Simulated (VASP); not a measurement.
Set up this calculation in VASP 6.6.1, as the native input.

```yaml
Task: single point
Functional: PBEsol
Potentials_or_basis: VASP PAW PBE potentials, release 64 (Na_pv, Cl)
Cutoff: 500 eV
k_mesh: 8 × 8 × 8
Occupations: gaussian, width 0.02 eV
Spin: no spin polarisation
Dipole_correction: no
Further_INCAR_settings: ALGO = Normal; EDIFF = 1e-06; NBANDS = 14
```

The structure of NaCl lies in POSCAR:

```
NaCl
1.0
    0.0000000000      2.8253219275      2.8253219275
    2.8253219275      0.0000000000      2.8253219275
    2.8253219275      2.8253219275      0.0000000000
Na Cl
1 1
Direct
    0.0000000000      0.0000000000      0.0000000000
    0.5000000000      0.5000000000      0.5000000000
```

One way to write it, as run:

INCAR

```
SYSTEM = NaCl
PREC = Accurate ; ENCUT = 500
EDIFF = 1E-6 ; ISMEAR = 0
SIGMA = 0.02 ; LREAL = .False.
LASPH = .True. ; NELM = 120
ALGO = Normal ; ISIF = 2
LWAVE = .False. ; LCHARG = .False.
GGA = PS ; NBANDS = 14
GGA_COMPAT = .False.
```

KPOINTS

```
Automatic mesh
0
Gamma
  8 8 8
  0 0 0
```

Potentials or basis: VASP PAW PBE potentials, release 64 (Na_pv, Cl).

The run is started by

```bash
$ cat potpaw_PBE.64/Na_pv/POTCAR potpaw_PBE.64/Cl/POTCAR > POTCAR
$ mpirun -np 1 vasp_std > vasp.out
```

It gave:

* Pressure: -0.6 GPa
* Band gap on the k mesh: 4.91 eV

Caveat: the PAW data sets were made with another functional, which shifts forces and pressure a little.

Wall time 20 s on 1 thread of Intel(R) Xeon(R) Platinum 8375C CPU @ 2.90GHz (Ice Lake), with other jobs on the host, peak memory 0.16 GiB.
